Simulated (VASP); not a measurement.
Input of a VASP 6.6.1 run:

File INCAR:

```
ALGO     = Normal         # electronic algorithm
EDIFF    = 1E-7           # SCF threshold, eV
EDIFFG   = -0.08          # ionic threshold
ENCUT    = 750            # plane-wave cutoff, eV
GGA      = PE             # functional
GGA_COMPAT= F            
IBRION   = 2              # ionic algorithm
ISIF     = 3              # what is computed and relaxed
ISMEAR   = 0              # smearing method
LASPH    = T              # aspherical terms in the spheres
LCHARG   = F              # write CHGCAR
LREAL    = F              # projectors in reciprocal space
LWAVE    = F              # write WAVECAR
NELM     = 120            # most SCF steps
NELMIN   = 4            
NSW      = 36             # ionic steps
PREC     = Accurate       # precision mode
SIGMA    = 0.2            # smearing width, eV
```

File KPOINTS:

```
k-points
0
Gamma
  4 4 7
```

File POSCAR:

```
LiBe4
1.0
    2.6206657200     -3.1428176000      0.0000000000
    2.6206657200      3.1428176000      0.0000000000
    0.0000000000      0.0000000000      2.3880346100
Li Be
1 4
Direct
    0.5000000000      0.5000000000      0.5000000000
    0.7327440800      0.2672559200      0.5000000000
    0.2835574700      0.2835574700      0.0000000000
    0.7164425300      0.7164425300      0.0000000000
    0.2672559200      0.7327440800      0.5000000000
```

Potentials or basis: VASP PAW PBE potentials, release 64 (Li_sv, Be).

The run is started by

```bash
$ cat potpaw_PBE.64/Li_sv/POTCAR potpaw_PBE.64/Be/POTCAR > POTCAR
$ mpirun -np 1 vasp_std > vasp.out
```

Problem. Estimate the relaxed volume.

Solution. 10.87 Å³/atom.

Problem. Estimate the relaxed cell.

Solution. a = 4.996 Å, b = 4.996 Å, c = 2.236 Å, α = 90.00°, β = 90.00°, γ = 103.17°.

Problem. Predict the space group after relaxing (to 0.1 Å).

Solution. Cmmm (No. 65).

Problem. Estimate the band gap on the k mesh.

Solution. Zero (an odd number of electrons rules out a gap without spin polarisation).

The path:
```
step  energy change (eV)  largest force (eV/Å)  pressure (GPa)  volume (Å³)
   1              0.0000                7.1713           46.37        39.34
   2             -6.0691                2.3312           -3.37        53.66
   3             -6.2500                2.0662           -5.36        55.83
   4             -6.4424                1.6235           -7.79        60.33
   5             -6.4664                1.4975           -8.22        61.73
   6             -7.0765                0.8719           -2.76        56.66
   7             -7.2410                0.8688            3.06        53.39
   8             -7.4765                0.8009            3.31        53.57
   9             -7.5076                0.7196            3.70        53.58
  10             -7.5744                0.2078           -1.30        56.25
  11             -7.5747                0.1863           -1.02        56.08
  12             -7.5870                0.1409           -0.85        55.62
  13             -7.5918                0.1373           -0.62        55.12
  14             -7.5970                0.0720           -0.07        54.34
```

Caveat: the k points lie up to 0.40 Å⁻¹ apart in the final cell, too coarse for converged energies and pressures of a metal; the volume moved by over 15 % at a fixed basis, so the end points are rough; the relaxation stopped at a loose force limit of 0.08 eV/Å, so its end isn't a converged minimum.

Time and hardware: the PBE cell relaxation behind this (5 atoms in its input) took 3.4 min (wall time) on one MPI rank of Intel Xeon (Emerald Rapids). The host was shared, so the time is rough.
